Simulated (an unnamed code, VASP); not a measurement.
C: VASP beside the unnamed code

The input INCAR:

```
SYSTEM = C
  PREC = Accurate
  ENCUT = 520
  EDIFF = 1E-6
  ISMEAR = 0
  SIGMA = 0.05
  LREAL = .FALSE.
  LASPH = .TRUE.
  NELM = 80
  ALGO = Normal
  ISIF = 2
  LWAVE = .FALSE.
  LCHARG = .TRUE.
  GGA = PE
  IVDW = 12
  LELF = .TRUE.
  LVHAR = .TRUE.
  NBANDS = 11
```

KPOINTS

```
regular mesh
0
G
  15 15 15
  0 0 0
```

The input POSCAR:

```
C
1.0
    1.2324984681      0.7115833223      3.3613878357
   -1.2324984681      0.7115833223      3.3613878357
    0.0000000000     -1.4231666447      3.3613878357
C
2
Direct
    0.1501482891      0.1501482891      0.1712280412
    0.8498517109      0.8498517109      0.8287719588
```

Input for the unnamed code:

```yaml
crystal:
  lattice:
    - [1.2324984681, 0.7115833223, 3.3613878357]
    - [-1.2324984681, 0.7115833223, 3.3613878357]
    - [0.0, -1.4231666447, 3.3613878357]
  atoms:
    - { symbol: C, position: [0.1501482891, 0.1501482891, 0.1712280412] }
    - { symbol: C, position: [0.8498517109, 0.8498517109, 0.8287719588] }
basis:
  ecutwfc: 520.0
kpoints:
  mp_grid: { grid: [15, 15, 15] }
hamiltonian:
  xc: pbe
  dispersion: d3bj
scf:
  occupations: { method: gaussian, width: 0.05 }
output:
  forces: true
  stress: true
  eigenvalues: true
```

Change from the starting cell: mode 4 frozen in at -0.095 Å and mode 6 at -0.030 Å (largest displacements).

Alike in both runs: task single point; functional PBE; dispersion D3(BJ); k mesh 15 × 15 × 15; occupations gaussian, width 0.05 eV; no spin polarisation.

|  | VASP | unnamed code |
| --- | --- | --- |
| version | VASP 6.6.1 | unnamed code |
| potentials or method | VASP PAW PBE potentials, release 64 (C) | scalar-relativistic, plane waves, PAW |
| plane-wave cutoff (eV) | 520 | 520 |
| valence electrons in the cell | 8 | 8 |

```tsv
	VASP	unnamed code	unnamed code less VASP
gap on the k mesh at the Fermi level (eV)	0.19	0.19	0.000
least direct gap on the mesh (eV)	0.22	0.22	0.000
pressure (GPa)	-0.1	-0.5	-0.42
traceless stress, the component that is largest in VASP (GPa)	8.74	8.37	-0.362
rms of the force components (eV/Å)	2.572	2.573	+0.0007
```

Atom by atom the forces differ by 0.008 eV/Å (rms over components).

Cost of the runs:

- unnamed code: 3 s of wall time on 1 thread of an AMD EPYC 9R45 (Zen 5), started by `dft run input.yaml --threads 1 --pin off --max-ram 2048MiB --backend cpu --events-out ev --progress --plain --runs-dir out`.

Each time is that of a single run on a shared host, so it is rough. A run may also have computed things that aren't shown. The unnamed code was a development build.
